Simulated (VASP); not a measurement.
# Be3Te2O (Cm) in VASP: further runs

The runs below take Be3Te2O through single point, relaxation of shape and atoms at fixed volume, with PBE.

All numbers are computed with VASP 6.6.1; they aren't measurements. Logs are shortened: lines on timing, memory, paths and dates and some standing lists are left out, and cuts for length are marked.

## (1) The cell of the first run

Symmetry: Cm, No. 8, monoclinic system. Conventional cell: a = 6.049 Å, b = 10.638 Å, c = 3.867 Å, α = 90.00°, β = 125.30°, γ = 90.00°. Be (site symmetry 1) has 1 O at 1.57 Å within 2.1 Å. Be (site symmetry m) has 1 O at 1.51 Å within 2.0 Å. Te (site symmetry 1) has 4 Be at 2.36 to 2.46 Å within 3.1 Å. Within 2.0 Å of O (site symmetry m) lie 3 Be at 1.51 to 1.57 Å.

## (2) Single point, PBE (16.92 Å³/atom)

The input, INCAR:

```
ALGO     = Normal         # electronic algorithm
EDIFF    = 1E-6           # SCF threshold, eV
ENCUT    = 520            # plane-wave cutoff, eV
GGA      = PE             # functional
ISIF     = 2              # what is computed and relaxed
ISMEAR   = 0              # smearing method
LASPH    = T              # aspherical terms in the spheres
LCHARG   = F              # write CHGCAR
LREAL    = F              # projectors in reciprocal space
LWAVE    = F              # write WAVECAR
NBANDS   = 21             # bands
NELM     = 80             # most SCF steps
PREC     = Accurate       # precision mode
SIGMA    = 0.02           # smearing width, eV
```

The input, KPOINTS:

```
k-points
0
Gamma
  6 6 8
```

The input, POSCAR:

```
Be3Te2O
1.0
    3.0245421528     -5.3192026746     -0.0261563833
    3.0245421528      5.3192026746     -0.0261563833
   -2.2070123793      0.0000000000      3.1749322630
Be Te O
3 2 1
Direct
    0.9232987259      0.6709058982      0.7629355430
    0.6709058982      0.9232987259      0.7629355430
    0.2138646392      0.2138646392      0.8898411575
    0.6713639385      0.3407868565     -0.0053545579
    0.3407868565      0.6713639385     -0.0053545579
    0.9598162841      0.9598162841      0.8760886728
```

Potentials or basis: VASP PAW PBE potentials, release 64 (Be, Te, O).

Started as:

```console
$ cat potpaw_PBE.64/Be/POTCAR potpaw_PBE.64/Te/POTCAR potpaw_PBE.64/O/POTCAR > POTCAR
$ mpirun -np 1 vasp_std > vasp.out
```

OUTCAR:

```text
EDIFF = 1E-6
   ENCUT = 520
   GGA = PE
   ISIF = 2
   ISMEAR = 0
   LASPH = T
   LREAL = F
   NELM = 80
   PREC = Accurate

 ion  position               nearest neighbor table
   1  0.923  0.671  0.763-   6 1.57   4 2.43   5 2.45   4 2.46
   2  0.671  0.923  0.763-   6 1.57   5 2.43   4 2.45   5 2.46
   3  0.214  0.214  0.890-   6 1.51   5 2.36   4 2.36
   4  0.671  0.341  0.995-   3 2.36   1 2.43   2 2.45   1 2.46   5 3.52   5 3.52   5 3.52
   5  0.341  0.671  0.995-   3 2.36   2 2.43   1 2.45   2 2.46   4 3.52   4 3.52   4 3.52
   6  0.960  0.960  0.876-   3 1.51   2 1.57   1 1.57

  LATTYP: Found a base centered monoclinic cell.
 ALAT       =     6.0493105030
 B/A-ratio  =     1.7586145304
 C/A-ratio  =     0.6391910344
 COS(beta)  =    -0.5778586377

  Lattice vectors:

 A1 = (   3.0245421528,  -5.3192026746,  -0.0261563833)
 A2 = (   3.0245421528,   5.3192026746,  -0.0261563833)
 A3 = (  -2.2070123793,   0.0000000000,   3.1749322630)

Analysis of symmetry for initial positions (statically):
=====================================================================
 Subroutine PRICEL returns:
 Original cell was already a primitive cell.

 Routine SETGRP: Setting up the symmetry group for a
 base centered monoclinic supercell.

 Subroutine GETGRP returns: Found  2 space group operations
 (whereof  2 operations were pure point group operations)
 out of a pool of  4 trial point group operations.

The static configuration has the point symmetry C_1h.

Analysis of symmetry for dynamics (positions and initial velocities):
=====================================================================
 Subroutine PRICEL returns:
 Original cell was already a primitive cell.

 Routine SETGRP: Setting up the symmetry group for a
 base centered monoclinic supercell.

 Subroutine GETGRP returns: Found  2 space group operations
 (whereof  2 operations were pure point group operations)
 out of a pool of  4 trial point group operations.

The dynamic configuration has the point symmetry C_1h.

 Subroutine INISYM returns: Found  2 space group operations
 (whereof  2 operations are pure point group operations),
 and found     1 'primitive' translations

----------------------------------------------------------------------------------------

                                     Primitive cell

  volume of cell :     101.5435

  direct lattice vectors                    reciprocal lattice vectors
     3.024542153 -5.319202675 -0.026156383     0.166314087 -0.093999050  0.115611049
     3.024542153  5.319202675 -0.026156383     0.166314087  0.093999050  0.115611049
    -2.207012379  0.000000000  3.174932263     0.002740326  0.000000000  0.316872251

  length of vectors
     6.119024145  6.119024145  3.866665038     0.223298257  0.223298257  0.316884100

  position of ions in fractional coordinates (direct lattice)
     0.923298726  0.670905898  0.762935543
     0.670905898  0.923298726  0.762935543
     0.213864639  0.213864639  0.889841158
     0.671363939  0.340786857  0.994645442
     0.340786857  0.671363939  0.994645442
     0.959816284  0.959816284  0.876088673

  ion indices of the primitive-cell ions
   primitive index   ion index
                 1           1
                 2           2
                 3           3
                 4           4
                 5           5
                 6           6

----------------------------------------------------------------------------------------

 KPOINTS: k-points

Automatic generation of k-mesh.
 Grid dimensions read from file:
 generate k-points for:    6    6    8

 Generating k-lattice:

  Cartesian coordinates                     Fractional coordinates (reciprocal lattice)
     0.027719015 -0.015666508  0.019268508     0.166666667 -0.000000000 -0.000000000
     0.027719015  0.015666508  0.019268508    -0.000000000  0.166666667 -0.000000000
     0.000342541  0.000000000  0.039609031     0.000000000  0.000000000  0.125000000

  Length of vectors
     0.037216376  0.037216376  0.039610513

[... 46 lines left out ...]

 number of electron      24.0000000 magnetization

 Free energy of the ion-electron system (eV)
  ---------------------------------------------------
  ext. energy  EPLUGINS =         0.00000000
  ---------------------------------------------------
  free energy    TOTEN  =       -28.02397568 eV

  energy without entropy =      -28.02397568  energy(sigma->0) =      -28.02397568

 E-fermi :   5.9102     XC(G=0):  -9.4384

 val. band max:        5.7936835798   @ k =   0.5000   0.5000  -0.0000
 cond. band min:       7.2473698110   @ k =   0.5000   0.5000  -0.0000
 fundamental gap:      1.4536862312
 Fermi energy:         5.9101984267

 k-point     1 :       0.0000    0.0000    0.0000
  band No.  band energies     occupation
      1     -14.3781      2.00000
      2      -6.8887      2.00000
      3      -4.5409      2.00000
      4      -1.0984      2.00000
      5      -1.0907      2.00000
      6       0.6118      2.00000
[... 13 lines left out ...]
     20      12.6747      0.00000
     21      13.2957      0.00000

 k-point     2 :       0.1667    0.0000   -0.0000
  band No.  band energies     occupation
      1     -14.3762      2.00000
      2      -6.7895      2.00000
      3      -4.7340      2.00000
      4      -1.2089      2.00000
      5      -1.1098      2.00000
      6       0.6580      2.00000
[... 13 lines left out ...]
     20      12.5778      0.00000
     21      12.9345      0.00000

 k-point     3 :       0.3333   -0.0000    0.0000
  band No.  band energies     occupation
      1     -14.3722      2.00000
      2      -6.5079      2.00000
      3      -5.2160      2.00000
      4      -1.3875      2.00000
      5      -0.9662      2.00000
      6       0.6984      2.00000
[... 13 lines left out ...]
     20      12.2345      0.00000
     21      13.0530      0.00000
[... 457 lines left out ...]
 k-point    23 :      -0.3333    0.1667    0.1250
  band No.  band energies     occupation
      1     -14.3703      2.00000
      2      -6.6320      2.00000
      3      -4.9491      2.00000
      4      -1.0347      2.00000
      5      -0.9449      2.00000
      6       0.8777      2.00000
[... 13 lines left out ...]
     20      12.5070      0.00000
     21      12.8586      0.00000

 k-point    24 :      -0.1667    0.1667    0.1250
  band No.  band energies     occupation
      1     -14.3703      2.00000
      2      -6.6881      2.00000
      3      -4.7613      2.00000
      4      -1.0989      2.00000
      5      -1.0493      2.00000
      6       0.7482      2.00000
[... 13 lines left out ...]
     20      12.3432      0.00000
     21      13.0783      0.00000

 [... further k-points ...]

------------------------ aborting loop because EDIFF is reached ----------------------------------------

  FORCE on cell =-STRESS in cart. coord.  units (eV):
  Direction    XX          YY          ZZ          XY          YZ          ZX
  --------------------------------------------------------------------------------------
  -------------------------------------------------------------------------------------
  Total        3.7861300      3.7759026      3.6873797      0.0000000      0.0000000      0.0005955
  in kB       59.7384753     59.5771060     58.1803690      0.0000000      0.0000000      0.0093959
  external PRESSURE =      59.1653168 kB  Pullay stress =       0.0000000 kB

 VOLUME and BASIS-vectors are now :
 -----------------------------------------------------------------------------
  energy-cutoff  :      520.00
  volume of cell :      101.54
      direct lattice vectors                 reciprocal lattice vectors
     3.024542153 -5.319202675 -0.026156383     0.166314087 -0.093999050  0.115611049
     3.024542153  5.319202675 -0.026156383     0.166314087  0.093999050  0.115611049
    -2.207012379  0.000000000  3.174932263     0.002740326  0.000000000  0.316872251

 POSITION                                       TOTAL-FORCE (eV/Angst)
 -----------------------------------------------------------------------------------
      3.13793     -1.34253      2.38057        -0.005707     -0.010521      0.004792
      3.13793      1.34253      2.38057        -0.005707      0.010521      0.004792
     -0.67021      0.00000      2.81400        -0.012082      0.000000      0.000291
      0.86610     -1.75841      3.13146         0.006545     -0.017636     -0.005439
      0.86610      1.75841      3.13146         0.006545      0.017636     -0.005439
      3.87247      0.00000      2.73131         0.010406      0.000000      0.001004
 -----------------------------------------------------------------------------------
    total drift:                                0.000414      0.000000     -0.000152

  FREE ENERGIE OF THE ION-ELECTRON SYSTEM (eV)
  ---------------------------------------------------
  free  energy   TOTEN  =       -28.0239756757 eV

  energy  without entropy=      -28.0239756757  energy(sigma->0) =      -28.02397568
```

It took 5.6 min on 1 thread of AMD EPYC 7R13, shared host; peak memory 0.37 GiB.

What came out:

| Quantity | Value |
| --- | --- |
| Free energy | -28.0240 eV |
| Pressure | 5.9 GPa |
| Largest force | 0.020 eV/Å |
| Band gap on the k mesh | 1.45 eV |

Forces on the atoms (eV/Å):
```
Be  -0.006 -0.011  0.005
Be  -0.006  0.011  0.005
Be  -0.012  0.000  0.000
Te   0.007 -0.018 -0.005
Te   0.007  0.018 -0.005
O    0.010  0.000  0.001
```

Caveat: the cell stands under pressure; spin-orbit coupling is left out, which moves the levels of the heavy elements.

## (3) Single point, PBE

This run uses another cell than the first one, of 18.60 Å³/atom.

The input, INCAR:

```
  ALGO = Normal
  EDIFF = 1E-6
  ENCUT = 520
  GGA = PE
  ISIF = 2
  ISMEAR = 0
  LASPH = True
  LCHARG = False
  LREAL = False
  LWAVE = False
  NBANDS = 21
  NELM = 100
  PREC = Accurate
  SIGMA = 0.02
```

KPOINTS is that of step 2.

The input, POSCAR:

```
Be3Te2O
1.0
    3.0784115958     -5.3943940632      0.0015340642
    3.0784115958      5.3943940632      0.0015340642
   -2.2159485130      0.0000000000      3.3586786878
Be Te O
3 2 1
Direct
    0.9217552748      0.6694312595      0.7569191902
    0.6694312595      0.9217552748      0.7569191902
    0.2163973724      0.2163973724      0.9024681702
    0.6764368956      0.3446963116      0.0085765105
    0.3446963116      0.6764368956      0.0085765105
    0.9513192284      0.9513192284      0.8476322290
```

Potentials or basis: VASP PAW PBE potentials, release 64 (Be, Te, O).

Started as:

```console
$ cat potpaw_PBE.64/Be/POTCAR potpaw_PBE.64/Te/POTCAR potpaw_PBE.64/O/POTCAR > POTCAR
$ mpirun -np 1 vasp_std > vasp.out
```

It took 5.9 min on 1 thread of AMD EPYC 7R13, shared host; peak memory 0.38 GiB.

It converged, with:

```yaml
Free_energy: -28.2031 eV
Pressure: 0.1 GPa
Largest_force: 0.019 eV/Å
Band_gap_on_the_k_mesh: 1.95 eV
```

Forces on the atoms (eV/Å):
```
Be  -0.012 -0.015 -0.001
Be  -0.012  0.015 -0.001
Be  -0.003  0.000  0.001
Te   0.005 -0.009 -0.001
Te   0.005  0.009 -0.001
O    0.016  0.000  0.004
```

Stress tensor (GPa, compression positive):
```
0.15 0.00 0.04
0.00 0.18 0.00
0.04 0.00 0.07
```

Levels at points of the mesh, in eV from the valence-band top:
```csv
k point,band 10,band 11,band 12,band 13,band 14,band 15
"(0.00, 0.00, 0.00)",-1.34,-1.28,-0.60,2.59,2.96,3.24
"(0.50, 0.00, 0.00)",-1.17,-1.01,-0.67,2.76,3.05,4.07
"(0.50, 0.50, 0.00)",-1.76,-0.98,0.00,1.95,2.96,4.03
"(0.00, 0.00, 0.50)",-1.83,-1.75,-1.48,2.68,3.48,4.99
"(0.50, 0.00, 0.50)",-2.25,-1.94,-1.19,2.07,3.13,3.91
"(0.50, 0.50, 0.50)",-1.78,-1.59,-1.17,2.69,3.38,4.43
```

Caveat: spin-orbit coupling is left out, which moves the levels of the heavy elements. A k mesh can miss the band edges.

## (4) Single point, PBE (19.71 Å³/atom)

This run uses another cell than the first one, of 19.71 Å³/atom.

The input, INCAR:

```
SYSTEM = Be3Te2O
ALGO = Normal ; EDIFF = 1E-6
ENCUT = 520 ; GGA = PE
ISIF = 2 ; ISMEAR = 0
LASPH = .TRUE. ; LCHARG = .TRUE.
LELF = .TRUE. ; LREAL = .FALSE.
LVHAR = .TRUE. ; LWAVE = .FALSE.
NBANDS = 21 ; NELM = 60
PREC = Accurate ; SIGMA = 0.02
```

The input, KPOINTS:

```
k-points
0
G
  6 6 8
  0 0 0
```

The input, POSCAR:

```
Be3Te2O
1.0
    3.1109486967     -5.4477948606      0.0097871900
    3.1109486967      5.4477948606      0.0097871900
   -2.2304884316      0.0000000000      3.4825602849
Be Te O
3 2 1
Direct
    0.9216635463      0.6700096221      0.7563815041
    0.6700096221      0.9216635463      0.7563815041
    0.2159907607      0.2159907607      0.9045445663
    0.6779966571      0.3461903750      0.0137641320
    0.3461903750      0.6779966571      0.0137641320
    0.9481853809      0.9481853809      0.8362559622
```

Started as:

```console
$ cat potpaw_PBE.64/Be/POTCAR potpaw_PBE.64/Te/POTCAR potpaw_PBE.64/O/POTCAR > POTCAR
$ mpirun -np 1 vasp_std > vasp.out
```

Wall time 6.2 min (1 thread of AMD EPYC 7R13, shared host); peak memory 0.4 GiB.

It converged, with:

```
Free energy            : -28.1478 eV
Pressure               : -2.7 GPa
Largest force          : 0.020 eV/Å
Band gap on the k mesh : 2.12 eV (least direct gap 2.17 eV)
```

Forces in eV/Å, atoms in the order of the input:
```
Be  -0.011 -0.017 -0.002
Be  -0.011  0.017 -0.002
Be  -0.001  0.000  0.001
Te   0.004 -0.004  0.002
Te   0.004  0.004  0.002
O    0.016  0.000 -0.001
```

Stress tensor (GPa, compression positive):
```
-2.65  0.00  0.01
 0.00 -2.60  0.00
 0.01  0.00 -2.72
```

Levels at points of the mesh, in eV from the valence-band top:
| k point | band 10 | band 11 | band 12 | band 13 | band 14 | band 15 |
| --- | --- | --- | --- | --- | --- | --- |
| (0.00, 0.00, 0.00) | -1.22 | -1.20 | -0.65 | 2.43 | 2.96 | 3.30 |
| (0.50, 0.00, 0.00) | -1.11 | -0.94 | -0.60 | 2.76 | 2.98 | 4.10 |
| (0.50, 0.50, 0.00) | -1.66 | -0.87 | -0.05 | 2.12 | 3.00 | 3.67 |
| (0.00, 0.00, 0.50) | -1.66 | -1.59 | -1.34 | 2.67 | 3.48 | 4.68 |
| (0.50, 0.00, 0.50) | -2.11 | -1.75 | -1.03 | 2.17 | 3.16 | 3.86 |
| (0.50, 0.50, 0.50) | -1.59 | -1.53 | -1.00 | 2.63 | 3.43 | 4.37 |

Caveat: spin-orbit coupling is left out, which moves the levels of the heavy elements. A k mesh can miss the band edges.

## (5) Relaxation of shape and atoms at fixed volume, PBE (16.92 Å³/atom)

The input, INCAR:

```
SYSTEM = Be3Te2O
  PREC = Accurate
  ENCUT = 600
  EDIFF = 1E-7
  ISMEAR = 0
  SIGMA = 0.02
  LREAL = .FALSE.
  LASPH = .TRUE.
  NELM = 60
  ALGO = Normal
  ISIF = 4
  LWAVE = .FALSE.
  LCHARG = .FALSE.
  GGA = PE
  IBRION = 2
  NSW = 50
  EDIFFG = -0.01
```

The input, KPOINTS:

```
regular mesh
0
G
  6 6 8
  0 0 0
```

The input, POSCAR:

```
Be3Te2O
1.0
    3.0108725621     -5.2833301970     -0.0121416241
    3.0108725621      5.2833301970     -0.0121416241
   -2.1821049492      0.0000000000      3.2004979167
Be Te O
3 2 1
Direct
    0.9224692264      0.6699471621      0.7600317647
    0.6699471621      0.9224692264      0.7600317647
    0.2155598354      0.2155598354      0.8963020664
    0.6735278495      0.3422673348      0.0001393615
    0.3422673348      0.6735278495      0.0001393615
    0.9562649342      0.9562649342      0.8644474817
```

Started as:

```console
$ cat potpaw_PBE.64/Be/POTCAR potpaw_PBE.64/Te/POTCAR potpaw_PBE.64/O/POTCAR > POTCAR
$ mpirun -np 1 vasp_std > vasp.out
```

It took 49 min on 1 thread of AMD EPYC 7R13, shared host; peak memory 0.41 GiB.

The run converged. Its results:

```yaml
Free_energy: -28.0274 eV
Energy_gained_by_relaxing: 1.6 meV/atom
Ionic_steps: 15
Pressure_after_relaxing: 5.8 GPa
Largest_force_after_relaxing: 0.005 eV/Å
Band_gap_on_the_k_mesh: 1.45 eV
```

Forces on the atoms (eV/Å):
```
Be  -0.001 -0.002  0.001
Be  -0.001  0.002  0.001
Be   0.000  0.000 -0.003
Te  -0.001  0.001  0.002
Te  -0.001 -0.001  0.002
O    0.005  0.000 -0.002
```

The path:
```tsv
step	energy change (eV)	largest force (eV/Å)	pressure (GPa)	volume (Å³)
1	0.0000	0.1480	6.72	101.54
2	-0.0051	0.1327	6.21	101.54
3	-0.0051	0.1159	6.25	101.54
4	-0.0064	0.0921	6.15	101.54
5	-0.0064	0.1207	6.14	101.54
6	-0.0074	0.0849	6.08	101.54
7	-0.0083	0.0569	5.93	101.54
8	-0.0088	0.0323	5.91	101.54
9	-0.0091	0.0233	5.87	101.54
10	-0.0092	0.0170	5.85	101.54
11	-0.0094	0.0101	5.82	101.54
12	-0.0094	0.0170	5.84	101.54
13	-0.0094	0.0105	5.83	101.54
14	-0.0095	0.0101	5.83	101.54
15	-0.0095	0.0053	5.83	101.54
```

Final structure:
```xyz
6
Lattice="3.0263 -5.3203 -0.0274 3.0263 5.3203 -0.0274 -2.2092 0.0000 3.1733" Properties=species:S:1:pos:R:3 pbc="T T T"
Be    3.1390   -1.3428    2.3778
Be    3.1390    1.3428    2.3778
Be   -0.6726    0.0000    2.8142
Te    0.8664   -1.7595    3.1265
Te    0.8664    1.7595    3.1265
O     3.8737    0.0000    2.7291
```

Levels at points of the mesh, in eV from the valence-band top:
```tsv
k point	band 9	band 10	band 11	band 12	band 13	band 14	band 15	band 16
(0.00, 0.00, 0.00)	-2.05	-1.64	-1.51	-0.59	2.22	3.02	3.23	4.89
(0.50, 0.00, 0.00)	-1.66	-1.38	-1.26	-0.86	2.59	3.01	3.93	4.49
(0.50, 0.50, 0.00)	-2.42	-2.03	-1.26	0.00	1.45	2.70	3.99	4.48
(0.00, 0.00, 0.50)	-3.89	-2.24	-2.10	-1.85	2.64	3.36	5.15	5.42
(0.50, 0.00, 0.50)	-3.19	-2.58	-2.37	-1.59	1.83	2.94	3.66	3.92
(0.50, 0.50, 0.50)	-4.19	-2.30	-1.74	-1.60	2.77	3.11	4.41	4.94
```

Caveat: spin-orbit coupling is left out, which moves the levels of the heavy elements. A k mesh can miss the band edges.

## (6) The runs side by side

```csv
task,cell,cutoff (eV),gap on the mesh (eV),pressure (GPa),largest force (eV/Å)
single point,"a = 6.119, b = 6.119, c = 3.867 Å, angles 106.6, 106.6, 120.8°, 6 atoms, atomic positions A",520,1.45,5.9,0.02
single point,"a = 6.211, b = 6.211, c = 4.024 Å, angles 105.8, 105.8, 120.6°, 6 atoms, atomic positions B",520,1.95,0.1,0.02
single point,"a = 6.273, b = 6.273, c = 4.136 Å, angles 105.4, 105.4, 120.5°, 6 atoms, atomic positions C",520,2.12,-2.7,0.02
relaxation of shape and atoms at fixed volume,"relaxed from a = 6.081, b = 6.081, c = 3.874 Å, angles 106.3, 106.3, 120.6°, 6 atoms, atomic positions D",600,1.45,5.8,0.01
```

Alike in all rows: level PBE; potentials or basis VASP PAW PBE potentials, release 64 (Be, Te, O); no spin polarisation; k mesh 6 × 6 × 8; smearing gaussian 0.02 eV.

Caveats: spin-orbit coupling is left out, which moves the levels of the heavy elements; the cell stands under pressure (at least some runs).

Total energies depend on the potentials used, so only differences within one code and one set of settings carry meaning.
